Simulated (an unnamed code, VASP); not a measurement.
TeAs2S2: VASP beside the unnamed code

```
CELL_PARAMETERS angstrom
1.93976 1.11992 9.54627
-1.93976 1.11992 9.54627
0.00000 -2.23985 9.54627
ATOMIC_POSITIONS crystal
As 0.40160 0.40160 0.40160
As 0.59840 0.59840 0.59840
S 0.22153 0.22153 0.22153
S 0.77847 0.77847 0.77847
Te 0.00000 0.00000 0.00000
```

Change from the starting cell: hydrostatic strain +3.0%.

Alike in both runs: task single point; functional PBE; k mesh 8 × 8 × 8; occupations fermi-dirac, width 0.02 eV; no spin polarisation.

```csv
,VASP,unnamed code
version,VASP 6.6.1,unnamed code
potentials or method,"VASP PAW PBE potentials, release 64 (As, S, Te)","plane waves, PAW"
plane-wave cutoff (eV),520,420
valence electrons in the cell,28,58
```

|  | VASP | unnamed code | unnamed code less VASP |
| --- | --- | --- | --- |
| pressure (GPa) | -1.1 | -1.1 | +0.04 |
| traceless stress, the component that is largest in VASP (GPa) | 1.58 | 1.58 | -0.002 |
| rms of the force components (eV/Å) | 0.010 | 0.011 | +0.0016 |

Atom by atom the forces differ by 0.002 eV/Å (rms over components). VASP's potentials hold 28 valence electrons a cell and the unnamed code's 58, so a difference there can come from the potentials and not from the codes.

Neither program's run includes spin-orbit coupling.

Cost of the runs:

|  | VASP | unnamed code |
| --- | --- | --- |
| wall time | not given | 5.4 s |
| run on | 1 core | 4 threads |
| processor | AMD EPYC 7R43 (Zen 3) | Arm Neoverse V1 |
| launch command | `mpirun -np 1 vasp_std > vasp.out` | `dft run input.yaml --threads 4 --pin off --max-ram 4608MiB --backend cpu --events-out ev --progress --plain --runs-dir out` |

Each time is that of a single run on a shared host, so it is rough. A run may also have computed things that aren't shown. The unnamed code was a development build.
